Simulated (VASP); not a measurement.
Input of a VASP 6.6.1 run:

File INCAR:

```
PREC     = Accurate       # precision mode
ENCUT    = 520            # plane-wave cutoff, eV
EDIFF    = 1E-6           # SCF threshold, eV
ISMEAR   = -1             # smearing method
SIGMA    = 0.01           # smearing width, eV
LREAL    = False          # projectors in reciprocal space
LASPH    = True           # aspherical terms in the spheres
NELM     = 120            # most SCF steps
ALGO     = Normal         # electronic algorithm
ISIF     = 2              # what is computed and relaxed
LWAVE    = False          # write WAVECAR
LCHARG   = True           # write CHGCAR
GGA      = PE             # functional
LELF     = True           # ELF
LVHAR    = True         
NBANDS   = 90             # bands
GGA_COMPAT= False
```

File KPOINTS:

```
Automatic mesh
0
Gamma
  1 1 1
```

File POSCAR:

```
TiSi12N16
1.0
    7.6633883300      0.0000000000      0.0000000000
   -3.8316941700      6.6366889800      0.0000000000
    0.0000000000      0.0000000000      5.8522780000
Si N Ti
12 16 1
Direct
    0.2263289973      0.8188015163      0.3736433915
    0.4062422114      0.2260960254      0.1289807149
    0.8190268435      0.5914043903      0.1289600392
    0.1788564048      0.4060060684      0.3736293799
    0.5916505090      0.7713185017      0.3736088750
    0.7715755549      0.1786191885      0.1289796896
    0.2231587958      0.8207738854      0.8800877197
    0.4011115915      0.2229316463      0.6225151984
    0.8209616692      0.5965233585      0.6224928139
    0.1769071246      0.4009002091      0.8800930168
    0.5967729556      0.7745030716      0.8800834478
    0.7747167796      0.1766525452      0.6224953770
    0.3322770739      0.6653783254      0.3793298951
    0.6656208730      0.3320411739      0.1233133491
    0.9639253357      0.6665976081      0.3751272581
    0.2960151190      0.9636877695      0.1274845453
    0.6668109017      0.7015917145      0.1274513958
    0.3310701608      0.2958250727      0.3751358018
    0.0339758597      0.3308119465      0.1274660910
    0.7019191029      0.0337278123      0.3751043611
    0.3322758570      0.6653991189      0.8789409867
    0.6656131834      0.3320393658      0.6236456983
    0.9581406373      0.6774890331      0.8771305806
    0.2793771627      0.9579341475      0.6254461938
    0.6777025166      0.7182717187      0.6254451685
    0.3201658572      0.2791426577      0.8771483515
    0.0397225220      0.3199663275      0.6254543957
    0.7184721967      0.0395129259      0.8771545029
   -0.0010757996     -0.0012754854     -0.2487125526
```

Potentials or basis: VASP PAW PBE potentials, release 64 (Si, N, Ti_sv).

The run is started by

```console
$ cat potpaw_PBE.64/Si/POTCAR potpaw_PBE.64/N/POTCAR potpaw_PBE.64/Ti_sv/POTCAR > POTCAR
$ mpirun -np 1 vasp_gam > vasp.out
```

What does it give for the pressure?

3.8 GPa.

What does it give for the largest force?

0.013 eV/Å.

Forces on the atoms (eV/Å):
```
Si  -0.008  0.001  0.000
Si  -0.005 -0.004 -0.002
Si  -0.001  0.009 -0.001
Si   0.000 -0.006  0.003
Si   0.004  0.004  0.002
Si   0.005  0.000 -0.004
Si  -0.007  0.000 -0.003
Si  -0.003 -0.003  0.002
Si   0.001  0.007  0.004
Si   0.001 -0.006 -0.005
Si   0.003  0.004 -0.003
Si   0.007  0.001  0.005
N    0.000  0.001 -0.004
N   -0.001 -0.002  0.002
N   -0.001  0.000 -0.005
N    0.000  0.002  0.004
N    0.001  0.000  0.005
N    0.000 -0.001 -0.004
N   -0.001  0.000  0.005
N   -0.002 -0.002 -0.001
N    0.001 -0.001  0.003
N   -0.003 -0.002 -0.003
N    0.006 -0.010  0.002
N    0.012 -0.001 -0.001
N   -0.005 -0.010 -0.002
N    0.006  0.011  0.003
N   -0.003  0.010 -0.002
N   -0.010 -0.001  0.000
Ti   0.001  0.000  0.001
```

Caveat: the k points lie up to 1.07 Å⁻¹ apart, too coarse for converged energies, forces and pressures.

Cost: the PBE single point behind this (29 atoms in its input) took 94 s (wall time) on one MPI rank of Intel Xeon Platinum 8375C (Ice Lake). The host was shared, so the time is rough.
